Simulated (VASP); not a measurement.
# P in VASP: single point with PBEsol+D4

Aim: the single point of P with PBEsol+D4.

Program: VASP 6.6.1. These are calculated values, not measurements. Logs are shortened: lines on timing, memory, paths and dates and some standing lists are left out, and cuts for length are marked.

**1. The cell of the first run**

The cell holds a slab with vacuum, 4 atoms: a = 3.262 Å, b = 4.613 Å, c = 23.613 Å, α = 90.00°, β = 90.00°, γ = 90.00°.

**2. Single point, PBEsol+D4**

Contents of INCAR:

```
SYSTEM = P
  PREC = Accurate
  ENCUT = 400
  EDIFF = 1E-6
  ISMEAR = 0
  SIGMA = 0.04
  LREAL = .False.
  LASPH = .True.
  NELM = 120
  ALGO = Normal
  ISIF = 2
  LWAVE = .False.
  LCHARG = .True.
  LDIPOL = .True.
  IDIPOL = 3
  DIPOL = 0.5 0.5 0.638
  GGA = PS
  IVDW = 13
  LELF = .True.
  LVHAR = .True.
  LVACPOTAV = .True.
  NBANDS = 18
  GGA_COMPAT = .False.
  NELMDL = -8
```

Contents of KPOINTS:

```
Automatic mesh
0
Gamma
  12 9 1
  0 0 0
```

Contents of POSCAR:

```
P
1.0
    1.8832645155      2.6633382194      0.0000000000
   -3.7665290534      2.6633382352      0.0000000000
    0.0000000000      0.0000000000     23.6130587178
P
4
Direct
    0.5000000000      0.5865200030      0.5936019002
    0.0000000000      0.9134799970      0.5936019002
    0.0000000000      0.0898786062      0.6831284475
    0.5000000000      0.4101213938      0.6831284475
```

Potentials or basis: VASP PAW PBE potentials, release 64 (P).

Command:

```sh
$ cat potpaw_PBE.64/P/POTCAR > POTCAR
$ mpirun -np 1 vasp_std > vasp.out
```

OUTCAR:

```text
SYSTEM = P
   PREC = Accurate
   ENCUT = 400
   EDIFF = 1E-6
   ISMEAR = 0
   LREAL = .False.
   LASPH = .True.
   NELM = 120
   ISIF = 2
   GGA = PS
   IVDW = 13
   NELMDL = -8

 ion  position               nearest neighbor table
   1  0.500  0.587  0.594-   2 2.22   2 2.22   4 2.27
   2  0.000  0.913  0.594-   1 2.22   1 2.22   3 2.27
   3  0.000  0.090  0.683-   4 2.20   4 2.20   2 2.27
   4  0.500  0.410  0.683-   3 2.20   3 2.20   1 2.27

  LATTYP: Found a simple orthorhombic cell.
 ALAT       =     3.2619098250
 B/A-ratio  =     1.4142135708
 C/A-ratio  =     7.2390286626

  Lattice vectors:

 A1 = (   1.8832645155,   2.6633382194,   0.0000000000)
 A2 = (  -3.7665290534,   2.6633382352,   0.0000000000)
 A3 = (   0.0000000000,   0.0000000000,  23.6130587178)

Analysis of symmetry for initial positions (statically):
=====================================================================
 Subroutine PRICEL returns:
 Original cell was already a primitive cell.

 Routine SETGRP: Setting up the symmetry group for a
 simple orthorhombic supercell.

 Subroutine GETGRP returns: Found  4 space group operations
 (whereof  2 operations were pure point group operations)
 out of a pool of  8 trial point group operations.

The static configuration has the point symmetry C_1h.
 The point group associated with its full space group is C_2v.

Analysis of symmetry for dynamics (positions and initial velocities):
=====================================================================
 Subroutine PRICEL returns:
 Original cell was already a primitive cell.

 Routine SETGRP: Setting up the symmetry group for a
 simple orthorhombic supercell.

 Subroutine GETGRP returns: Found  4 space group operations
 (whereof  2 operations were pure point group operations)
 out of a pool of  8 trial point group operations.

The dynamic configuration has the point symmetry C_1h.
 The point group associated with its full space group is C_2v.

 Subroutine INISYM returns: Found  4 space group operations
 (whereof  2 operations are pure point group operations),
 and found     1 'primitive' translations

----------------------------------------------------------------------------------------

                                     Primitive cell

  volume of cell :     355.3130

  direct lattice vectors                    reciprocal lattice vectors
     1.883264516  2.663338219  0.000000000     0.176997618  0.250312432  0.000000000
[... 97 lines left out ...]
   ISYM   =      2    0-nonsym 1-usesym 2-fastsym
   POTIM  = 0.5000    time-step for ionic-motion
   TEBEG  =    0.0;   TEEND  =   0.0 temperature during run
   PSTRESS=    0.0 pullay stress
   NELECT =      20.0000    total number of electrons
   NUPDOWN=      -1.0000    fix difference up-down
   EMIN   =  10.00;   EMAX   =-10.00  energy-range for DOS
   EFERMI =   0.00;   METHOD = LEGACY
   ISMEAR =     0;   SIGMA  =   0.04  broadening in eV -4-tet -1-fermi 0-gaus
   EFERMI_NEDOS =   21; number of points for ismear=-14 and -15
   IALGO  =     38    algorithm
   IMIX   =      4    mixing-type and parameters
     AMIX     =   0.40;   BMIX     =  1.00
     AMIX_MAG =   1.60;   BMIX_MAG =  1.00
  volume/ion in A,a.u.               =      88.83       599.44
  Fermi-wavevector in a.u.,A,eV,Ry     =   0.627405  1.185623  5.355752  0.393637
  Thomas-Fermi vector in A             =   1.688993
   LORBIT       =      0    0 simple, 1 ext, 2 COOP (PROOUT), +10 PAW based schemes
   GGA     = PS    functional components
   LHFCALC =     F    Hartree Fock is set to
   AEXX    =    0.0000 exact exchange contribution
   IVDW    =    13    specifies the selected vdW correction
   LEPSILON=     F    determine dielectric tensor
   LRPA    =     F    only Hartree local field effects (RPA)
 non-spin polarized calculation
 Gauss-broadening in eV      SIGMA  =   0.04
  energy-cutoff  :      400.00
  volume of cell :      355.31
 maximum number of plane-waves:      6489
 NGX is ok and might be reduce to    24

 dipolmoment           0.000000      0.000000     -0.000268 electrons x Angstroem

 number of electron      19.9999997 magnetization

 dipolmoment           0.000000      0.000000      0.000290 electrons x Angstroem

 Free energy of the ion-electron system (eV)
  ---------------------------------------------------
  ext. energy  EPLUGINS =         0.00000000
  ---------------------------------------------------
  free energy    TOTEN  =       -22.82343214 eV

  energy without entropy =      -22.82343214  energy(sigma->0) =      -22.82343214

 E-fermi :  -2.4942     XC(G=0):  -2.6121

 val. band max:       -2.6868801664   @ k =   0.0000   0.0000   0.0000
 cond. band min:      -1.9121423412   @ k =   0.0000   0.0000   0.0000
 fundamental gap:      0.7747378252
 Fermi energy:        -2.4942049185

 k-point     1 :       0.0000    0.0000    0.0000
  band No.  band energies     occupation
      1     -17.7016      2.00000
      2     -15.2596      2.00000
      3     -11.7997      2.00000
      4      -8.4286      2.00000
      5      -7.3990      2.00000
      6      -7.2892      2.00000
[... 481 lines left out ...]
      5      -7.4731      2.00000
      6      -6.7193      2.00000
[... 10 lines left out ...]
     17       2.9558      0.00000
     18       3.0753      0.00000

 [... further k-points ...]

------------------------ aborting loop because EDIFF is reached ----------------------------------------

  DFT-D4 for vdW energy calculation

  Edisp (eV):   -0.52608

  FORCE on cell =-STRESS in cart. coord.  units (eV):
  Direction    XX          YY          ZZ          XY          YZ          ZX
  --------------------------------------------------------------------------------------
  -------------------------------------------------------------------------------------
  Total      -1.22515    -0.95908    -0.80552     0.37628     0.00000     0.00000
  in kB      -5.52443    -4.32468    -3.63224     1.69671     0.00000     0.00000
  external pressure =       -4.49 kB  Pullay stress =        0.00 kB

 VOLUME and BASIS-vectors are now :
 -----------------------------------------------------------------------------
  energy-cutoff  :      400.00
  volume of cell :      355.31
      direct lattice vectors                 reciprocal lattice vectors
     1.883264516  2.663338219  0.000000000     0.176997618  0.250312432  0.000000000
    -3.766529053  2.663338235  0.000000000    -0.176997617  0.125156215  0.000000000
     0.000000000  0.000000000 23.613058718     0.000000000  0.000000000  0.042349448

 POSITION                                       TOTAL-FORCE (eV/Angst)
 -----------------------------------------------------------------------------------
     -1.26751      2.89377     14.01676        -0.157791      0.111575      0.189290
     -3.44065      2.43291     14.01676         0.157791     -0.111575      0.189290
     -0.33853      0.23938     16.13075         0.153044     -0.108218     -0.189290
     -0.60310      2.42396     16.13075        -0.153044      0.108218     -0.189290
 -----------------------------------------------------------------------------------
    total drift:                               -0.000000      0.000000      0.000030

  FREE ENERGIE OF THE ION-ELECTRON SYSTEM (eV)
  ---------------------------------------------------
  free  energy   TOTEN  =       -23.3495089179 eV

  energy  without entropy=      -23.3495089179  energy(sigma->0) =      -23.34950892

 vacuum level on the upper side and lower side of the slab         2.365         2.362
```

Wall time 4.1 min (1 thread of Intel Xeon (Emerald Rapids), shared host); peak memory 0.38 GiB.

Results:

```yaml
Free_energy: -23.3495 eV
Largest_force: 0.271 eV/Å
Band_gap_on_the_k_mesh: 0.77 eV
Dispersion_energy_per_atom: -0.132 eV
```

Forces on the atoms (eV/Å):
```
P   -0.158  0.112  0.189
P    0.158 -0.112  0.189
P    0.153 -0.108 -0.189
P   -0.153  0.108 -0.189
```

Levels at points of the mesh, in eV from the valence-band top:
```tsv
k point	band 8	band 9	band 10	band 11	band 12	band 13
(0.00, 0.00, 0.00)	-1.76	-1.59	0.00	0.77	1.74	2.86
(0.50, 0.00, 0.00)	-2.71	-1.97	-1.97	1.14	1.14	2.08
```

Caveat: the PAW data sets were made with another functional, which shifts forces and pressure a little.
